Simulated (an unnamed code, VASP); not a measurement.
## One calculation of B, two programs

Contents of INCAR:

```
SYSTEM = B
  PREC = Accurate
  ENCUT = 600
  EDIFF = 1E-6
  ISMEAR = 0
  SIGMA = 0.1
  LREAL = .FALSE.
  LASPH = .TRUE.
  NELM = 60
  ALGO = Normal
  ISIF = 3
  LWAVE = .FALSE.
  LCHARG = .FALSE.
  IBRION = 2
  NSW = 80
  EDIFFG = -0.05
```

Contents of KPOINTS:

```
regular mesh
0
G
  8 8 4
  0 0 0
```

File POSCAR:

```
B
1.0
    1.2996625387     -2.2498361641      0.0000000000
    1.2996625387      2.2498361641      0.0000000000
    0.0000000000      0.0000000000      7.1588367750
B
4
Direct
    0.0833017589      0.9166982411      0.7500092796
    0.5833017589      0.4166982411      0.2499907204
    0.9166982411      0.0833017589      0.2499907204
    0.4166982411      0.5833017589      0.7500092796
```

Input for the unnamed code:

```yaml
crystal:
  lattice:
    - [1.2996625387, -2.2498361641, 0.0]
    - [1.2996625387, 2.2498361641, 0.0]
    - [0.0, 0.0, 7.158836775]
  atoms:
    - { symbol: B, position: [0.0833017589, 0.9166982411, 0.7500092796] }
    - { symbol: B, position: [0.5833017589, 0.4166982411, 0.2499907204] }
    - { symbol: B, position: [0.9166982411, 0.0833017589, 0.2499907204] }
    - { symbol: B, position: [0.4166982411, 0.5833017589, 0.7500092796] }
basis:
  ecutwfc: 420
kpoints:
  mp_grid: { grid: [8, 8, 4] }
hamiltonian:
  xc: lda
scf:
  occupations: { method: gaussian, width: 0.1 }
output:
  forces: true
  stress: true
  eigenvalues: true
relax:
  adjacent_minimum: "off"
  f_tol: 0.05
  max_steps: 60
  cell: { stress_tol: 0.5 }
```

Alike in both runs: task relaxation of cell and atoms; functional LDA; k mesh 8 × 8 × 4; occupations gaussian, width 0.1 eV; no spin polarisation.

|  | VASP | unnamed code |
| --- | --- | --- |
| version | VASP 6.6.1 | unnamed code |
| potentials or method | VASP PAW LDA potentials, release 64 (B) | scalar-relativistic, plane waves, PAW |
| plane-wave cutoff (eV) | 600 | 420 |
| valence electrons in the cell | 12 | 12 |

|  | VASP | unnamed code | unnamed code less VASP |
| --- | --- | --- | --- |
| gap on the k mesh at the Fermi level, each at its own relaxed structure (eV) | none | none | - |
| relaxed volume (Å³/atom) | 6.53 | 6.50 | -0.030 |
| relaxed length of the cell vector where the two differ most in proportion (Å) | 3.316 | 3.307 | -0.0092 |

LDA's correlation is that of Perdew and Zunger in VASP and of Perdew and Wang (1992) in the unnamed code. A gap of «none» marks a metal or a gap that the smearing closes. The unnamed code's warnings: structure snapped to symmetry.

Noted on VASP's run: the volume moved by over 15 %.

How long it took:

|  | unnamed code | VASP |
| --- | --- | --- |
| wall time | 58 s | not given |
| run on | 1 thread | 1 core |
| processor | Intel Xeon at 2.5 GHz (Skylake/Cascade Lake) | Intel Xeon 6975P-C (Granite Rapids) |
| launch command | `dft run input.yaml --threads 1 --pin off --max-ram 2560MiB --backend cpu --events-out ev --progress --plain --runs-dir out` | `mpirun -np 1 vasp_std > vasp.out` |

Each run was timed once on a shared host, so it is rough. The unnamed code's time covers its whole relaxation, of 20 steps. The unnamed code was a development build.
